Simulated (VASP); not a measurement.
Wanted: the native input for a VASP 6.6.1 run.

* Task: single point
* Functional: PBE
* Dispersion: D3(BJ)
* Potentials or basis: VASP PAW PBE potentials, release 64 (W_sv, Se)
* Cutoff: 400 eV
* k mesh: 12 × 12 × 1
* Occupations: gaussian, width 0.1 eV
* Spin: no spin polarisation
* Dipole correction: yes
* Further INCAR settings: ALGO = Normal; EDIFF = 1e-06; NBANDS = 35; NELMDL = -8

The structure of WSe2 lies in POSCAR:

```
WSe2
1.0
    3.2437930916      0.0000000000      0.0000000000
   -1.6218965458      2.8092072219      0.0000000000
    0.0000000000      0.0000000000     24.4567227033
W Se
2 4
Direct
    0.0000000000      0.0000000000      0.2551110691
    0.3333333333     -0.3333333333      0.5122330649
    0.3333333333      0.6666666667      0.3262236502
    0.6666666667      0.3333333333      0.1839984880
    0.6666666667      0.3333333333      0.5833456460
    1.0000000000      0.0000000000      0.4411204838
```

These files were run (other wordings do the same):

INCAR

```
SYSTEM = WSe2
PREC = Accurate
ENCUT = 400
EDIFF = 1E-6
ISMEAR = 0
SIGMA = 0.1
LREAL = .FALSE.
LASPH = .TRUE.
NELM = 120
ALGO = Normal
ISIF = 2
LWAVE = .FALSE.
LCHARG = .FALSE.
LDIPOL = .TRUE.
IDIPOL = 3
DIPOL = 0.5 0.5 0.384
GGA = PE
IVDW = 12
NBANDS = 35
GGA_COMPAT = .FALSE.
NELMDL = -8
```

KPOINTS

```
Automatic mesh
0
G
  12 12 1
  0 0 0
```

Potentials or basis: VASP PAW PBE potentials, release 64 (W_sv, Se).

Command:

```bash
$ cat potpaw_PBE.64/W_sv/POTCAR potpaw_PBE.64/Se/POTCAR > POTCAR
$ mpirun -np 1 vasp_std > vasp.out
```

It gave:

| Quantity | Value |
| --- | --- |
| Largest force | 0.074 eV/Å |
| Band gap on the k mesh | zero (bands 26 and 27 overlap by 0.54 eV) |
| Dispersion energy per atom | -0.417 eV |

Caveat: spin-orbit coupling is left out, which moves the levels of the heavy elements.

It took 4.7 min on 1 thread of Intel Xeon 8481C (shared host), peak memory 0.34 GiB.
